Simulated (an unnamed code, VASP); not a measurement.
**One calculation of Sb, two programs**

```xyz
1
Lattice="0.1734 2.3885 2.4959 2.4173 0.0647 2.6045 2.3205 2.4004 0.1615" Properties=species:S:1:pos:R:3 pbc="T T T"
Sb    0.0000    0.0000    0.0000
```

Change from the starting cell: cell sheared at random, sigma 0.03, atoms nudged by 0.01 Å.

Alike in both runs: task single point; functional r2SCANh; k mesh 5 × 5 × 5; occupations fermi-dirac, width 0.05 eV; no spin polarisation.

|  | VASP | unnamed code |
| --- | --- | --- |
| version | VASP 6.6.1 | unnamed code |
| potentials or method | VASP PAW PBE potentials, release 64 (Sb) | unnamed-code PAW |
| plane-wave cutoff (eV) | 520 | 500 |
| valence electrons in the cell | 5 | 15 |

VASP gave:

| Quantity | Value |
| --- | --- |
| gap on the k mesh at the Fermi level (eV) | none |
| pressure (GPa) | 0.6 |
| traceless stress, the component that is largest in VASP (GPa) | 1.98 |

Question: Estimate the unnamed code's values.

Answer: gap on the k mesh at the Fermi level (eV): none; pressure (GPa): 1.1; traceless stress, the component that is largest in VASP (GPa): 1.97.

VASP's potentials were made for PBE, not for r2SCANh. A gap of «none» marks a metal or a gap that the smearing closes. VASP's potentials hold 5 valence electrons a cell and the unnamed code's 15, so a difference there can come from the potentials and not from the codes.

The k mesh is coarse, so the values compare programs but aren't converged. Spin-orbit coupling is off throughout.

Cost of the runs:

- unnamed code: 7.6 s of wall time on 1 NVIDIA H100 GPU, with 2 threads of an AMD EPYC 7R13 (Zen 3).

Each time is that of a single run on a host shared with other jobs, which can slow it. A run may also have computed things that aren't shown. The unnamed code was a development build.
